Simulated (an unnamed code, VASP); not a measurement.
## Two plane-wave programs on MgO2

```
Mg O
1.0
     1.58069    0.91261    3.44157
    -1.58069    0.91261    3.44157
     0.00000   -1.82522    3.44157
Mg O
1 2
Direct
  0.00000 0.00000 0.00000
  0.42879 0.42879 0.42879
  0.57121 0.57121 0.57121
```

Change from the starting cell: strain -0.015 along x and y, -0.015 along z, atoms carried along.

Alike in both runs: task single point; functional r2SCAN; k mesh 12 × 12 × 12; occupations gaussian, width 0.05 eV; no spin polarisation.

|  | VASP | unnamed code |
| --- | --- | --- |
| version | VASP 6.6.1 | unnamed code |
| potentials or method | VASP PAW PBE potentials, release 64 (Mg_sv, O) | scalar-relativistic, plane waves, PAW |
| plane-wave cutoff (eV) | 920 | 500 |
| valence electrons in the cell | 22 | 22 |

```csv
,VASP,unnamed code,unnamed code less VASP
gap on the k mesh at the Fermi level (eV),3.22,3.24,+0.023
least direct gap on the mesh (eV),3.22,3.24,+0.023
pressure (GPa),1.6,0.7,-0.88
"traceless stress, the component that is largest in VASP (GPa)",2.63,1.48,-1.146
rms of the force components (eV/Å),0.098,0.001,-0.0973
```

VASP's potentials were made for PBE, not for r2SCAN. Atom by atom the forces differ by 0.097 eV/Å (rms over components). With one functional, cell and mesh, what is left measures potentials, basis and numerics.

Cost of the runs:

- unnamed code: 6.9 s of wall time on 1 thread of an Intel Xeon 6975P-C (Granite Rapids), started by `dft run input.yaml --threads 1 --pin off --max-ram 2560MiB --backend cpu --events-out ev --progress --plain --runs-dir out`.

Each run was timed once on a shared host, so it is rough. A run may also have computed things that aren't shown. The unnamed code was a development build.
